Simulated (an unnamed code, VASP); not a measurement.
**Two plane-wave programs on SnO**

```xyz
8
Lattice="3.8202 0.0003 0.0000 -0.0003 3.8202 0.0000 0.0000 0.0000 22.2261" Properties=species:S:1:pos:R:3 pbc="T T T"
Sn    3.8196    3.8202    4.5000
Sn    1.9097    1.9100    6.8630
Sn    3.8198    1.9102   11.1630
Sn    5.7297    3.8204   13.5261
O     3.8198    1.9102    5.6815
O     1.9096    3.8201    5.6815
O     3.8196    3.8202   12.3446
O     5.7299    1.9103   12.3446
```

Alike in both runs: task single point; functional PBE; dispersion D3(BJ); k mesh 7 × 7 × 1; occupations gaussian, width 0.05 eV; no spin polarisation.

```csv
,VASP,unnamed code
version,VASP 6.6.1,unnamed code
potentials or method,"VASP PAW PBE potentials, release 64 (Sn_d, O)","scalar-relativistic, plane waves, PAW"
plane-wave cutoff (eV),520,420
valence electrons in the cell,80,80
```

The unnamed code gave:

```
gap on the k mesh at the Fermi level (eV) : 2.55
least direct gap on the mesh (eV)         : 2.63
rms of the force components (eV/Å)        : 0.015
```

Estimate VASP's values.

gap on the k mesh at the Fermi level (eV): 2.54; least direct gap on the mesh (eV): 2.59; rms of the force components (eV/Å): 0.048.

The unnamed code's warnings: structure snapped to symmetry.

Time and hardware:

|  | VASP | unnamed code |
| --- | --- | --- |
| wall time | not given | 35 s |
| run on | 1 core | 2 threads |
| processor | Intel Xeon Platinum 8488C (Sapphire Rapids) | Intel Xeon at 2.5 GHz (Skylake/Cascade Lake) |
| launch command | `mpirun -np 1 vasp_std > vasp.out` | `dft run input.yaml --threads 2 --pin off --max-ram 6144MiB --backend cpu --events-out ev --progress --plain --runs-dir out` |

Each time is that of a single run on a host shared with other jobs, which can slow it. A run may also have computed things that aren't shown. The unnamed code was a development build.
